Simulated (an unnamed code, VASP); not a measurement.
# One calculation of GaP, two programs

```xyz
2
Lattice="0.0000 2.7255 2.7255 2.7255 0.0000 2.7255 2.7255 2.7255 0.0000" Properties=species:S:1:pos:R:3 pbc="T T T"
Ga    0.0000    0.0000    0.0000
P     1.3627    1.3627    1.3627
```

Alike in both runs: task single point; functional LDA; k mesh 6 × 6 × 6; occupations gaussian, width 0.1 eV; no spin polarisation.

```csv
,VASP,unnamed code
version,VASP 6.6.1,unnamed code
potentials or method,"VASP PAW LDA potentials, release 64 (Ga_d, P)","scalar-relativistic, plane waves, PAW"
plane-wave cutoff (eV),500,420
valence electrons in the cell,18,18
```

|  | VASP | unnamed code | unnamed code less VASP |
| --- | --- | --- | --- |
| gap on the k mesh at the Fermi level (eV) | 1.49 | 1.49 | +0.001 |
| least direct gap on the mesh (eV) | 1.63 | 1.60 | -0.028 |
| pressure (GPa) | -2.7 | -2.8 | -0.07 |

LDA's correlation is that of Perdew and Zunger in VASP and of Perdew and Wang (1992) in the unnamed code.

Time and hardware:

- unnamed code: 0.39 s of wall time on 2 threads of an Intel Xeon 6975P-C (Granite Rapids), started by `dft run input.yaml --threads 2 --pin off --max-ram 5120MiB --backend cpu --events-out ev --progress --plain --runs-dir out`.

Each time is that of a single run on a host shared with other jobs, which can slow it. A time includes anything else that the run computed. The unnamed code was a development build.
